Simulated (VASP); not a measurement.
Crystal: WS2.

```
W S
1.0
     3.15320    0.00000    0.00000
    -1.57660    2.73075    0.00000
     0.00000    0.00000   12.69269
W S
2 4
Direct
  0.33333 0.66667 0.25000
  0.66667 0.33333 0.75000
  0.33333 0.66667 0.62206
  0.66667 0.33333 0.12206
  0.33333 0.66667 0.87794
  0.66667 0.33333 0.37794
```

This cell differs from its parent crystal: z stretched by +3 %.

- Program: VASP 6.6.1
- Task: relaxation of the atoms
- Functional: PBE
- Potentials or basis: VASP PAW PBE potentials, release 64 (W_sv, S)
- Cutoff: 520 eV
- k mesh: 16 × 16 × 4
- Occupations: fermi-dirac, width 0.02 eV
- Spin: collinear spin
- Starting moments: [2.0, 2.0, 0.0, 0.0, 0.0, 0.0] μB

At the start: pressure -1.3 GPa; volume 18.22 Å³/atom.

**Question.** Where does the relaxation end?

**Answer.** Over 3 steps the energy falls by 12.7 meV/atom at a fixed cell; space group P6_3/mmc (No. 194, to 0.1 Å) before and after; moment 0.00 μB per cell.

The path:
| step | energy change (eV) | largest force (eV/Å) | pressure (GPa) |
| --- | --- | --- | --- |
| 1 | 0.0000 | 0.8438 | -1.34 |
| 2 | -0.0757 | 0.0703 | 2.63 |
| 3 | -0.0762 | 0.0003 | 2.99 |

Final structure:
```
CELL_PARAMETERS angstrom
3.15320 0.00000 0.00000
-1.57660 2.73075 0.00000
0.00000 0.00000 12.69269
ATOMIC_POSITIONS crystal
W 0.33333 0.66667 0.25000
W 0.66667 0.33333 0.75000
S 0.33333 0.66667 0.62554
S 0.66667 0.33333 0.12554
S 0.33333 0.66667 0.87446
S 0.66667 0.33333 0.37446
```

Caveat: the cell differs from its parent crystal (z stretched by +3 %); this functional lacks dispersion, which binds layers or chains, so the pressure and a relaxed spacing across them are unreliable.

The PBE relaxation behind this (6 atoms in its input) took 1.8 min on 8 MPI ranks of Intel Xeon 6975P-C (Granite Rapids). The command was `mpirun -np 8 vasp_std > vasp.out`. The host was shared, so the time is rough.
